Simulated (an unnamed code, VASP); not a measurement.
## Two plane-wave programs on TiAl

INCAR

```
SYSTEM = TiAl
PREC = Accurate
ENCUT = 520
EDIFF = 1E-7
ISMEAR = 0
SIGMA = 0.15
LREAL = .FALSE.
LASPH = .TRUE.
NELM = 80
ALGO = Fast
ISIF = 2
LWAVE = .FALSE.
LCHARG = .FALSE.
NBANDS = 14
```

File KPOINTS:

```
Automatic mesh
0
G
  21 21 12
  0 0 0
```

File POSCAR:

```
TiAl
1.0
    2.7740235071      0.0000000000      0.0000000000
   -1.3870117535      2.4023748278      0.0000000000
    0.0000000000      0.0000000000      4.5280453252
Ti Al
1 1
Direct
    0.0000000000      0.0000000000      0.0000000000
    0.3333333333      0.6666666667      0.5000000000
```

Input for the unnamed code:

```yaml
crystal:
  lattice:
    - [2.7740235071, 0.0, 0.0]
    - [-1.3870117535, 2.4023748278, 0.0]
    - [0.0, 0.0, 4.5280453252]
  atoms:
    - { symbol: Ti, position: [0.0, 0.0, 0.0] }
    - { symbol: Al, position: [0.3333333333, 0.6666666667, 0.5] }
basis:
  ecutwfc: 520.0
kpoints:
  mp_grid: { grid: [21, 21, 12] }
hamiltonian:
  xc: lda
  pseudopotentials: { kind: paw, paw: { folder: soft_1 } }
scf:
  occupations: { method: gaussian, width: 0.15 }
  lower_state_search: "off"
output:
  forces: true
  stress: true
  eigenvalues: true
```

Alike in both runs: task single point; functional LDA; k mesh 21 × 21 × 12; occupations gaussian, width 0.15 eV; no spin polarisation.

|  | VASP | unnamed code |
| --- | --- | --- |
| version | VASP 6.6.1 | unnamed code |
| potentials or method | VASP PAW LDA potentials, release 64 (Ti_sv, Al) | scalar-relativistic, plane waves, PAW |
| plane-wave cutoff (eV) | 520 | 520 |
| valence electrons in the cell | 15 | 15 |

The unnamed code gave:

```
gap on the k mesh at the Fermi level (eV)                     : none
pressure (GPa)                                                : 5.2
traceless stress, the component that is largest in VASP (GPa) : 0.50
```

Question: What did VASP give for the same quantities?

Answer: gap on the k mesh at the Fermi level (eV): none; pressure (GPa): 5.3; traceless stress, the component that is largest in VASP (GPa): 0.61.

The unnamed code warns that its potentials were made for another functional, while VASP's fit it. LDA's correlation is that of Perdew and Zunger in VASP and of Perdew and Wang (1992) in the unnamed code. A gap of «none» marks a metal or a gap that the smearing closes.

How long it took:

|  | unnamed code | VASP |
| --- | --- | --- |
| wall time | 14 s | not given |
| run on | 2 threads | 1 core |
| processor | Arm Neoverse N1 | Intel Xeon 6975P-C (Granite Rapids) |
| launch command | `dft run input.yaml --threads 2 --pin off --max-ram 4096MiB --backend cpu --events-out ev --progress --plain --runs-dir out` | `mpirun -np 1 vasp_std > vasp.out` |

Each time is that of a single run on a shared host, so it is rough. A time includes anything else that the run computed. The unnamed code was a development build. These times show the scale of the cost.
